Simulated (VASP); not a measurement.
# NbP (I4_1md) in VASP: further runs

The runs below take NbP through single point, with LDA+U.

All numbers are computed with VASP 6.6.1; they aren't measurements. Logs are shortened: lines on timing, memory, paths and dates and some standing lists are left out, and cuts for length are marked.

## Step 1: The cell of the first run

It takes space group I4_1md (No. 109, tetragonal). The conventional cell has a = 3.350 Å, b = 3.350 Å, c = 11.480 Å, α = 90.00°, β = 90.00°, γ = 90.00°. Nb (site symmetry 2mm) has 6 P at 2.55 Å and 8 Nb at 3.32 to 3.35 Å within 3.4 Å. Within 3.4 Å of P (site symmetry 2mm) lie 6 Nb at 2.55 Å and 8 P at 3.32 to 3.35 Å.

## Step 2: Single point, LDA+U

INCAR

```
PREC = Accurate
ENCUT = 520
EDIFF = 1E-6
ISMEAR = -1
SIGMA = 0.05
LREAL = F
LASPH = T
NELM = 150
ALGO = Normal
ISIF = 2
LWAVE = F
LCHARG = T
LMAXMIX = 4
LDAU = T
LDAUTYPE = 2
LDAUL = 2 -1
LDAUU = 3 0
LDAUJ = 0 0
LDAUPRINT = 1
LELF = T
LVHAR = T
NBANDS = 26
```

KPOINTS

```
Automatic mesh
0
Gamma
  11 11 11
```

POSCAR

```
NbP
1.0
   -1.6749232544      1.6749232544      5.7401081759
    1.6749232544     -1.6749232544      5.7401081759
    1.6749232544      1.6749232544     -5.7401081759
Nb P
2 2
Direct
    0.2498808000      0.7498808000      0.5000000000
    0.4998808000      0.4998808000      0.0000000000
    0.8327477700      0.3327477700      0.5000000000
    0.0827477700      0.0827477700      0.0000000000
```

Potentials or basis: VASP PAW LDA potentials, release 64 (Nb_sv, P).

Started as:

```console
$ cat potpaw_LDA.64/Nb_sv/POTCAR potpaw_LDA.64/P/POTCAR > POTCAR
$ mpirun -np 1 vasp_std > vasp.out
```

OUTCAR:

```text
PREC = Accurate
   ENCUT = 520
   EDIFF = 1E-6
   ISMEAR = -1
   LREAL = F
   LASPH = T
   NELM = 150
   ISIF = 2

 ion  position               nearest neighbor table
   1  0.250  0.750  0.500-   4 2.55   4 2.55   3 2.55   3 2.55   3 2.55   3 2.55
   2  0.500  0.500  0.000-   3 2.55   3 2.55   4 2.55   4 2.55   4 2.55   4 2.55
   3  0.833  0.333  0.500-   2 2.55   2 2.55   1 2.55   1 2.55   1 2.55   1 2.55
   4  0.083  0.083  0.000-   1 2.55   1 2.55   2 2.55   2 2.55   2 2.55   2 2.55

  LATTYP: Found a body centered tetragonal cell.
 ALAT       =     3.3498465088
 C/A-ratio  =     3.4270872775

  Lattice vectors:

 A1 = (  -1.6749232544,   1.6749232544,   5.7401081759)
 A2 = (   1.6749232544,  -1.6749232544,   5.7401081759)
 A3 = (   1.6749232544,   1.6749232544,  -5.7401081759)

Analysis of symmetry for initial positions (statically):
=====================================================================
 Subroutine PRICEL returns:
 Original cell was already a primitive cell.

 Routine SETGRP: Setting up the symmetry group for a
 body centered tetragonal supercell.

 Subroutine GETGRP returns: Found  8 space group operations
 (whereof  4 operations were pure point group operations)
 out of a pool of 16 trial point group operations.

The static configuration has the point symmetry C_2v.
 The point group associated with its full space group is C_4v.

Analysis of symmetry for dynamics (positions and initial velocities):
=====================================================================
 Subroutine PRICEL returns:
 Original cell was already a primitive cell.

 Routine SETGRP: Setting up the symmetry group for a
 body centered tetragonal supercell.

 Subroutine GETGRP returns: Found  8 space group operations
 (whereof  4 operations were pure point group operations)
 out of a pool of 16 trial point group operations.

The dynamic configuration has the point symmetry C_2v.
 The point group associated with its full space group is C_4v.

 Subroutine INISYM returns: Found  8 space group operations
 (whereof  4 operations are pure point group operations),
 and found     1 'primitive' translations

----------------------------------------------------------------------------------------

                                     Primitive cell

  volume of cell :      64.4125

  direct lattice vectors                    reciprocal lattice vectors
    -1.674923254  1.674923254  5.740108176     0.000000000  0.298521140  0.087106372
     1.674923254 -1.674923254  5.740108176     0.298521140  0.000000000  0.087106372
     1.674923254  1.674923254 -5.740108176     0.298521140  0.298521140  0.000000000

  length of vectors
     6.209635874  6.209635874  6.209635874     0.310970081  0.310970081  0.422172645

  position of ions in fractional coordinates (direct lattice)
     0.249880800  0.749880800  0.500000000
     0.499880800  0.499880800  0.000000000
     0.832747770  0.332747770  0.500000000
     0.082747770  0.082747770  0.000000000

  ion indices of the primitive-cell ions
   primitive index   ion index
                 1           1
                 2           2
                 3           3
                 4           4

----------------------------------------------------------------------------------------

 KPOINTS: Automatic mesh

Automatic generation of k-mesh.
 Grid dimensions read from file:
 generate k-points for:   11   11   11

 Generating k-lattice:

  Cartesian coordinates                     Fractional coordinates (reciprocal lattice)
     0.000000000  0.027138285  0.007918761     0.090909091  0.000000000 -0.000000000
     0.027138285  0.000000000  0.007918761     0.000000000  0.090909091 -0.000000000
     0.027138285  0.027138285  0.000000000     0.000000000  0.000000000  0.090909091

  Length of vectors
     0.028270007  0.028270007  0.038379331

  Shift w.r.t. Gamma in fractional coordinates (k-lattice)
     0.000000000  0.000000000  0.000000000

 Subroutine IBZKPT returns following result:
[... 45 lines left out ...]
   LSORBIT =      F    spin-orbit coupling
   LASPH  =      T    aspherical Exc in radial PAW
   ENCUT  =  520.0 eV  38.22 Ry    6.18 a.u.  11.55 11.55 11.55*2*pi/ulx,y,z
   NELM   =    150;   NELMIN=  2; NELMDL= -5     # of ELM steps
   EDIFF  = 0.1E-05   stopping-criterion for ELM
   LREAL  =      F    real-space projection
   EDIFFG = 0.1E-04   stopping-criterion for IOM
   NSW    =      0    number of steps for IOM
   IBRION =     -1    ionic relax: 0-MD 1-quasi-New 2-CG
   NFREE  =      0    steps in history (QN), initial steepest desc. (CG)
   ISIF   =      2    stress and relaxation
   ISYM   =      2    0-nonsym 1-usesym 2-fastsym
   POTIM  = 0.5000    time-step for ionic-motion
   TEBEG  =    0.0;   TEEND  =   0.0 temperature during run
   PSTRESS=    0.0 pullay stress
   NELECT =      36.0000    total number of electrons
   NUPDOWN=      -1.0000    fix difference up-down
   EMIN   =  10.00;   EMAX   =-10.00  energy-range for DOS
   EFERMI =   0.00;   METHOD = LEGACY
   ISMEAR =    -1;   SIGMA  =   0.05  broadening in eV -4-tet -1-fermi 0-gaus
   EFERMI_NEDOS =   21; number of points for ismear=-14 and -15
   IALGO  =     38    algorithm
   IMIX   =      4    mixing-type and parameters
     AMIX     =   0.40;   BMIX     =  1.00
     AMIX_MAG =   1.60;   BMIX_MAG =  1.00
  volume/ion in A,a.u.               =      16.10       108.67
  Fermi-wavevector in a.u.,A,eV,Ry     =   1.348504  2.548304 24.741706  1.818464
  Thomas-Fermi vector in A             =   2.476168
   LORBIT       =      0    0 simple, 1 ext, 2 COOP (PROOUT), +10 PAW based schemes
 LDA+U is selected, type is set to LDAUTYPE =  2
   angular momentum for each species LDAUL =     2   -1
   U (eV)           for each species LDAUU =   3.0  0.0
   J (eV)           for each species LDAUJ =   0.0  0.0
   GGA     = CA    functional components
   LHFCALC =     F    Hartree Fock is set to
   AEXX    =    0.0000 exact exchange contribution
   IVDW    =     0    specifies the selected vdW correction
   LEPSILON=     F    determine dielectric tensor
   LRPA    =     F    only Hartree local field effects (RPA)
 non-spin polarized calculation
  energy-cutoff  :      520.00
  volume of cell :       64.41
 maximum number of plane-waves:      1751
 NGX is ok and might be reduce to    48

atom =   1  type =  1  l = 2

 onsite density matrix

spin component  1

  0.2334  0.0000  0.0000  0.0000  0.0000
  0.0000  0.2295  0.0000  0.0000  0.0000
  0.0000  0.0000  0.2343  0.0000  0.0012
  0.0000  0.0000  0.0000  0.2209  0.0000
  0.0000  0.0000  0.0012  0.0000  0.2080

spin component  2

  0.2334  0.0000  0.0000  0.0000  0.0000
  0.0000  0.2295  0.0000  0.0000  0.0000
  0.0000  0.0000  0.2343  0.0000  0.0012
  0.0000  0.0000  0.0000  0.2209  0.0000
  0.0000  0.0000  0.0012  0.0000  0.2080

 occupancies and eigenvectors

  o =  0.2080  v =  0.0000  0.0000 -0.0459 -0.0000  0.9989  0.0000  0.0000  0.0000  0.0000  0.0000      0.0000  0.0000  0.0000  0.0000  0.0000  0.0000  0.0000  0.0000  0.0000  0.0000
  o =  0.2080  v =  0.0000  0.0000  0.0000  0.0000  0.0000  0.0000  0.0000 -0.0459 -0.0000  0.9989      0.0000  0.0000  0.0000  0.0000  0.0000  0.0000  0.0000  0.0000  0.0000  0.0000
  o =  0.2209  v =  0.0000  0.0000  0.0000 -1.0000 -0.0000  0.0000  0.0000  0.0000  0.0000  0.0000      0.0000  0.0000  0.0000  0.0000  0.0000  0.0000  0.0000  0.0000  0.0000  0.0000
  o =  0.2209  v =  0.0000  0.0000  0.0000  0.0000  0.0000  0.0000  0.0000  0.0000 -1.0000 -0.0000      0.0000  0.0000  0.0000  0.0000  0.0000  0.0000  0.0000  0.0000  0.0000  0.0000
  o =  0.2295  v =  0.0000  0.0000  0.0000  0.0000  0.0000  0.0000  1.0000  0.0000  0.0000  0.0000      0.0000  0.0000  0.0000  0.0000  0.0000  0.0000  0.0000  0.0000  0.0000  0.0000
  o =  0.2295  v =  0.0000  1.0000  0.0000  0.0000  0.0000  0.0000  0.0000  0.0000  0.0000  0.0000      0.0000  0.0000  0.0000  0.0000  0.0000  0.0000  0.0000  0.0000  0.0000  0.0000
  o =  0.2334  v =  0.0000  0.0000  0.0000  0.0000  0.0000  1.0000  0.0000  0.0000  0.0000  0.0000      0.0000  0.0000  0.0000  0.0000  0.0000  0.0000  0.0000  0.0000  0.0000  0.0000
  o =  0.2334  v =  1.0000  0.0000  0.0000  0.0000  0.0000  0.0000  0.0000  0.0000  0.0000  0.0000      0.0000  0.0000  0.0000  0.0000  0.0000  0.0000  0.0000  0.0000  0.0000  0.0000
  o =  0.2344  v =  0.0000  0.0000 -0.9989 -0.0000 -0.0459  0.0000  0.0000  0.0000  0.0000  0.0000      0.0000  0.0000  0.0000  0.0000  0.0000  0.0000  0.0000  0.0000  0.0000  0.0000
  o =  0.2344  v =  0.0000  0.0000  0.0000  0.0000  0.0000  0.0000  0.0000 -0.9989 -0.0000 -0.0459      0.0000  0.0000  0.0000  0.0000  0.0000  0.0000  0.0000  0.0000  0.0000  0.0000

atom =   2  type =  1  l = 2

 onsite density matrix

spin component  1

  0.2334  0.0000  0.0000  0.0000  0.0000
  0.0000  0.2209  0.0000  0.0000  0.0000
  0.0000  0.0000  0.2343  0.0000 -0.0012
  0.0000  0.0000  0.0000  0.2295  0.0000
  0.0000  0.0000 -0.0012  0.0000  0.2080

spin component  2

  0.2334  0.0000  0.0000  0.0000  0.0000
  0.0000  0.2209  0.0000  0.0000  0.0000
  0.0000  0.0000  0.2343  0.0000 -0.0012
  0.0000  0.0000  0.0000  0.2295  0.0000
  0.0000  0.0000 -0.0012  0.0000  0.2080

 occupancies and eigenvectors

  o =  0.2080  v =  0.0000  0.0000 -0.0459  0.0000 -0.9989  0.0000  0.0000  0.0000  0.0000  0.0000      0.0000  0.0000  0.0000  0.0000  0.0000  0.0000  0.0000  0.0000  0.0000  0.0000
  o =  0.2080  v =  0.0000  0.0000  0.0000  0.0000  0.0000  0.0000  0.0000 -0.0459  0.0000 -0.9989      0.0000  0.0000  0.0000  0.0000  0.0000  0.0000  0.0000  0.0000  0.0000  0.0000
  o =  0.2209  v =  0.0000  0.0000  0.0000  0.0000  0.0000  0.0000  1.0000  0.0000  0.0000  0.0000      0.0000  0.0000  0.0000  0.0000  0.0000  0.0000  0.0000  0.0000  0.0000  0.0000
  o =  0.2209  v =  0.0000  1.0000  0.0000  0.0000  0.0000  0.0000  0.0000  0.0000  0.0000  0.0000      0.0000  0.0000  0.0000  0.0000  0.0000  0.0000  0.0000  0.0000  0.0000  0.0000
  o =  0.2295  v =  0.0000  0.0000  0.0000  1.0000  0.0000  0.0000  0.0000  0.0000  0.0000  0.0000      0.0000  0.0000  0.0000  0.0000  0.0000  0.0000  0.0000  0.0000  0.0000  0.0000
  o =  0.2295  v =  0.0000  0.0000  0.0000  0.0000  0.0000  0.0000  0.0000  0.0000  1.0000  0.0000      0.0000  0.0000  0.0000  0.0000  0.0000  0.0000  0.0000  0.0000  0.0000  0.0000
  o =  0.2334  v =  1.0000  0.0000  0.0000  0.0000  0.0000  0.0000  0.0000  0.0000  0.0000  0.0000      0.0000  0.0000  0.0000  0.0000  0.0000  0.0000  0.0000  0.0000  0.0000  0.0000
  o =  0.2334  v =  0.0000  0.0000  0.0000  0.0000  0.0000  1.0000  0.0000  0.0000  0.0000  0.0000      0.0000  0.0000  0.0000  0.0000  0.0000  0.0000  0.0000  0.0000  0.0000  0.0000
  o =  0.2344  v =  0.0000  0.0000 -0.9989  0.0000  0.0459  0.0000  0.0000  0.0000  0.0000  0.0000      0.0000  0.0000  0.0000  0.0000  0.0000  0.0000  0.0000  0.0000  0.0000  0.0000
  o =  0.2344  v =  0.0000  0.0000  0.0000  0.0000  0.0000  0.0000  0.0000 -0.9989  0.0000  0.0459      0.0000  0.0000  0.0000  0.0000  0.0000  0.0000  0.0000  0.0000  0.0000  0.0000

 number of electron      35.9999999 magnetization

 Free energy of the ion-electron system (eV)
  ---------------------------------------------------
  ext. energy  EPLUGINS =         0.00000000
  ---------------------------------------------------
  free energy    TOTEN  =       -33.49386147 eV

  energy without entropy =      -33.48895068  energy(sigma->0) =      -33.49140607

 E-fermi :  10.7289     XC(G=0): -12.1656

 val. band max:       10.7200077431   @ k =  -0.0909  -0.4545   0.0909
 cond. band min:      10.7404414180   @ k =  -0.1818  -0.4545   0.1818
 fundamental gap:      0.0204336749
 Fermi energy:        10.7289290853

 k-point     1 :       0.0000    0.0000    0.0000
  band No.  band energies     occupation
      1     -44.5902      2.00000
      2     -44.5531      2.00000
      3     -20.9816      2.00000
      4     -20.7975      2.00000
      5     -20.7975      2.00000
      6     -20.6495      2.00000
[... 685 lines left out ...]
     25      14.8497      0.00000
     26      16.0768      0.00000

 [... further k-points ...]

------------------------ aborting loop because EDIFF is reached ----------------------------------------

  FORCE on cell =-STRESS in cart. coord.  units (eV):
  Direction    XX          YY          ZZ          XY          YZ          ZX
  --------------------------------------------------------------------------------------
  -------------------------------------------------------------------------------------
  Total       -2.0543731     -2.0543731     -2.1213945      0.0000000      0.0000000      0.0000000
  in kB      -51.0998952    -51.0998952    -52.7669663      0.0000000      0.0000000      0.0000000
  external PRESSURE =     -51.6555856 kB  Pullay stress =       0.0000000 kB

 VOLUME and BASIS-vectors are now :
 -----------------------------------------------------------------------------
  energy-cutoff  :      520.00
  volume of cell :       64.41
      direct lattice vectors                 reciprocal lattice vectors
    -1.674923254  1.674923254  5.740108176     0.000000000  0.298521140  0.087106372
     1.674923254 -1.674923254  5.740108176     0.298521140  0.000000000  0.087106372
     1.674923254  1.674923254 -5.740108176     0.298521140  0.298521140  0.000000000

 POSITION                                       TOTAL-FORCE (eV/Angst)
 -----------------------------------------------------------------------------------
      1.67492      0.00000      2.86869        -0.000000     -0.000000      0.006645
      0.00000      0.00000      5.73874         0.000000      0.000000      0.006645
      0.00000      1.67492      3.82002         0.000000      0.000000     -0.006645
      0.00000      0.00000      0.94996         0.000000      0.000000     -0.006645
 -----------------------------------------------------------------------------------
    total drift:                               -0.000000     -0.000000     -0.000136

  FREE ENERGIE OF THE ION-ELECTRON SYSTEM (eV)
  ---------------------------------------------------
  free  energy   TOTEN  =       -33.4938614685 eV

  energy  without entropy=      -33.4889506801  energy(sigma->0) =      -33.49140607
```

Wall time 5.3 min (1 thread of Intel Xeon Platinum 8488C (Sapphire Rapids), shared host); peak memory 0.37 GiB.

Results:

* Free energy: -33.4939 eV
* Pressure: -5.2 GPa
* Largest force: 0.007 eV/Å
* Band gap on the k mesh: zero (bands 18 and 19 overlap by 0.02 eV)

Forces on the atoms (eV/Å):
```
Nb   0.000  0.000  0.007
Nb   0.000  0.000  0.007
P    0.000  0.000 -0.007
P    0.000  0.000 -0.007
```

Stress tensor (GPa, compression positive):
```
-5.11  0.00  0.00
 0.00 -5.11  0.00
 0.00  0.00 -5.28
```

Eigenvalues of the final occupation matrices:
| site | spin | trace | eigenvalues |
| --- | --- | --- | --- |
| site 1 d | 1 | 1.13 | 0.21 0.22 0.23 0.23 0.23 |
| site 1 d | 2 | 1.13 | 0.21 0.22 0.23 0.23 0.23 |
| site 2 d | 1 | 1.13 | 0.21 0.22 0.23 0.23 0.23 |
| site 2 d | 2 | 1.13 | 0.21 0.22 0.23 0.23 0.23 |

Caveat: the cell stands under tension; U without spin polarisation on a metal has little footing; the U is typed as a test and isn't derived for this compound.

## Step 3: Single point, LDA+U

INCAR

```
SYSTEM = NbP
PREC = Accurate ; ENCUT = 520
EDIFF = 1E-6 ; ISMEAR = -1
SIGMA = 0.05 ; LREAL = .FALSE.
LASPH = .TRUE. ; NELM = 150
ALGO = Normal ; ISIF = 2
LWAVE = .FALSE. ; LCHARG = .TRUE.
LMAXMIX = 4 ; LDAU = .TRUE.
LDAUTYPE = 2 ; LDAUL = 2 -1
LDAUU = 5 0 ; LDAUJ = 0 0
LDAUPRINT = 1 ; GGA = CA
LELF = .TRUE. ; LVHAR = .TRUE.
NBANDS = 26
```

KPOINTS

```
Automatic mesh
0
G
  11 11 11
  0 0 0
```

POSCAR is that of step 2.

Potentials or basis: VASP PAW LDA potentials, release 64 (Nb_sv, P).

Started as:

```console
$ cat potpaw_LDA.64/Nb_sv/POTCAR potpaw_LDA.64/P/POTCAR > POTCAR
$ mpirun -np 1 vasp_std > vasp.out
```

OUTCAR:

```text
SYSTEM = NbP
   PREC = Accurate
   ENCUT = 520
   EDIFF = 1E-6
   ISMEAR = -1
   LREAL = .FALSE.
   LASPH = .TRUE.
   NELM = 150
   ISIF = 2
   GGA = CA

 ion  position               nearest neighbor table
   1  0.250  0.750  0.500-   4 2.55   4 2.55   3 2.55   3 2.55   3 2.55   3 2.55
   2  0.500  0.500  0.000-   3 2.55   3 2.55   4 2.55   4 2.55   4 2.55   4 2.55
   3  0.833  0.333  0.500-   2 2.55   2 2.55   1 2.55   1 2.55   1 2.55   1 2.55
   4  0.083  0.083  0.000-   1 2.55   1 2.55   2 2.55   2 2.55   2 2.55   2 2.55

  LATTYP: Found a body centered tetragonal cell.
 ALAT       =     3.3498465088
[... 968 lines left out ...]
  -------------------------------------------------------------------------------------
  Total       -0.8501164     -0.8501164     -0.9942605      0.0000000      0.0000000      0.0000000
  in kB      -21.1455557    -21.1455557    -24.7309555      0.0000000      0.0000000      0.0000000
  external PRESSURE =     -22.3406890 kB  Pullay stress =       0.0000000 kB

 VOLUME and BASIS-vectors are now :
 -----------------------------------------------------------------------------
  energy-cutoff  :      520.00
  volume of cell :       64.41
      direct lattice vectors                 reciprocal lattice vectors
    -1.674923254  1.674923254  5.740108176     0.000000000  0.298521140  0.087106372
     1.674923254 -1.674923254  5.740108176     0.298521140  0.000000000  0.087106372
     1.674923254  1.674923254 -5.740108176     0.298521140  0.298521140  0.000000000

 POSITION                                       TOTAL-FORCE (eV/Angst)
 -----------------------------------------------------------------------------------
      1.67492      0.00000      2.86869        -0.000000      0.000000      0.000358
      0.00000      0.00000      5.73874         0.000000     -0.000000      0.000358
      0.00000      1.67492      3.82002         0.000000     -0.000000     -0.000358
      0.00000      0.00000      0.94996        -0.000000      0.000000     -0.000358
 -----------------------------------------------------------------------------------
    total drift:                               -0.000000     -0.000000     -0.000076

  FREE ENERGIE OF THE ION-ELECTRON SYSTEM (eV)
  ---------------------------------------------------
  free  energy   TOTEN  =       -30.0985570626 eV

  energy  without entropy=      -30.0940722195  energy(sigma->0) =      -30.09631464
```

stdout:

```text
POSCAR found type information on POSCAR NbP
 POSCAR found :  2 types and       4 ions
 scaLAPACK will be used
 LDA part: xc-table for (Slater(with rela. corr.)+CA(PZ))
 , standard interpolation
 POSCAR, INCAR and KPOINTS ok, starting setup
 FFT: planning ... GRIDC
 FFT: planning ... GRID_SOFT
 FFT: planning ... GRID
 WAVECAR not read
 entering main loop
```

It took 5.3 min on 1 thread of Intel Xeon Platinum 8488C (Sapphire Rapids), shared host; peak memory 0.36 GiB.

Results:

```yaml
Free_energy: -30.0986 eV
Pressure: -2.2 GPa
Band_gap_on_the_k_mesh: zero (bands 18 and 19 overlap by 0.02 eV)
```

Levels at points of the mesh, in eV from the Fermi level:
| k point | band 14 | band 15 | band 16 | band 17 | band 18 | band 19 | band 20 | band 21 | band 22 | band 23 |
| --- | --- | --- | --- | --- | --- | --- | --- | --- | --- | --- |
| (0.00, 0.00, 0.00) | -2.37 | -2.22 | -1.77 | -1.52 | -1.52 | 0.93 | 1.73 | 2.54 | 3.07 | 3.07 |

Eigenvalues of the final occupation matrices:
```csv
site,spin,trace,eigenvalues
site 1 d,1,1.05,0.19 0.20 0.21 0.22 0.22
site 1 d,2,1.05,0.19 0.20 0.21 0.22 0.22
site 2 d,1,1.05,0.19 0.20 0.21 0.22 0.22
site 2 d,2,1.05,0.19 0.20 0.21 0.22 0.22
```

Caveat: U without spin polarisation on a metal has little footing; the U is typed as a test and isn't derived for this compound.

The gap in the log of VASP goes by the Fermi energy; the results here count the filled bands.